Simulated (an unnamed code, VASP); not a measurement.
**Two plane-wave programs on GaAs**

```xyz
2
Lattice="0.0000 2.6409 2.6409 2.6409 0.0000 2.6409 2.6409 2.6409 0.0000" Properties=species:S:1:pos:R:3 pbc="T T T"
Ga    0.0000    0.0000    0.0000
As    2.6409    2.6409    2.6409
```

Alike in both runs: task single point; functional PBE; k mesh 9 × 9 × 9; occupations fermi-dirac, width 0.05 eV; no spin polarisation.

|  | VASP | unnamed code |
| --- | --- | --- |
| version | VASP 6.6.1 | unnamed code |
| potentials or method | VASP PAW PBE potentials, release 64 (Ga_d, As) | unnamed-code PAW soft_1 |
| plane-wave cutoff (eV) | 500 | 420 |
| valence electrons in the cell | 18 | 28 |

The unnamed code gave:

```
gap on the k mesh at the Fermi level (eV) : none
pressure (GPa)                            : 5.0
```

What did VASP give for the same quantities?

gap on the k mesh at the Fermi level (eV): none; pressure (GPa): 5.2.

A gap of «none» marks a metal or a gap that the smearing closes. VASP's potentials hold 18 valence electrons a cell and the unnamed code's 28, so a difference there can come from the potentials and not from the codes.

Run times:

|  | VASP | unnamed code |
| --- | --- | --- |
| wall time | not given | 1.7 s |
| run on | 1 core | 1 thread |
| processor | AMD EPYC 7R13 (Zen 3) | Intel Xeon at 2.3 GHz |
| launch command | `mpirun -np 1 vasp_std > vasp.out` | `dft run input.yaml --threads 1 --pin off --max-ram 3584MiB --backend cpu --events-out ev --progress --plain --runs-dir out` |

Each time is that of a single run on a host shared with other jobs, which can slow it. A run may also have computed things that aren't shown. The unnamed code was a development build.
